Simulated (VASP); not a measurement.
Write the native input for VASP 6.6.1 that does the following.

```
Task                   : single point
Functional             : PBE
Potentials or basis    : VASP PAW PBE potentials, release 64 (Pb_d)
Cutoff                 : 520 eV
k mesh                 : 11 × 11 × 11
Occupations            : fermi-dirac, width 0.08 eV
Spin                   : no spin polarisation
Dipole correction      : no
Further INCAR settings : ALGO = Normal; EDIFF = 1e-07; NBANDS = 13
```

The structure of Pb lies in POSCAR:

```
Pb
1.0
    3.2828537416      0.0000000000      0.0000000000
    0.0000000000      3.2828537416      0.0000000000
    0.0000000000      0.0000000000      3.2828537416
Pb
1
Direct
    0.0000000000      0.0000000000      0.0000000000
```

This cell differs from its parent crystal: volume scaled by 1.025.

These files were run (other wordings do the same):

INCAR

```
PREC     = Accurate       # precision mode
ENCUT    = 520            # plane-wave cutoff, eV
EDIFF    = 1E-7           # SCF threshold, eV
ISMEAR   = -1             # smearing method
SIGMA    = 0.08           # smearing width, eV
LREAL    = False          # projectors in reciprocal space
LASPH    = True           # aspherical terms in the spheres
NELM     = 100            # most SCF steps
ALGO     = Normal         # electronic algorithm
ISIF     = 2              # what is computed and relaxed
LWAVE    = False          # write WAVECAR
LCHARG   = False          # write CHGCAR
GGA      = PE             # functional
NBANDS   = 13             # bands
```

KPOINTS

```
regular mesh
0
Gamma
  11 11 11
```

Potentials or basis: VASP PAW PBE potentials, release 64 (Pb_d).

Command:

```sh
$ cat potpaw_PBE.64/Pb_d/POTCAR > POTCAR
$ mpirun -np 1 vasp_std > vasp.out
```

It gave:

```
Pressure               : -0.9 GPa
Band gap on the k mesh : zero (band 7 reaches 10.19 eV, above the bottom of band 8 at 3.87 eV)
```

Caveat: spin-orbit coupling is left out, which moves the levels of the heavy elements.

Run time: 17 s on 1 thread of AMD EPYC 7R43 64-Core Processor (Zen 3), with other jobs on the host, peak memory 0.12 GiB.
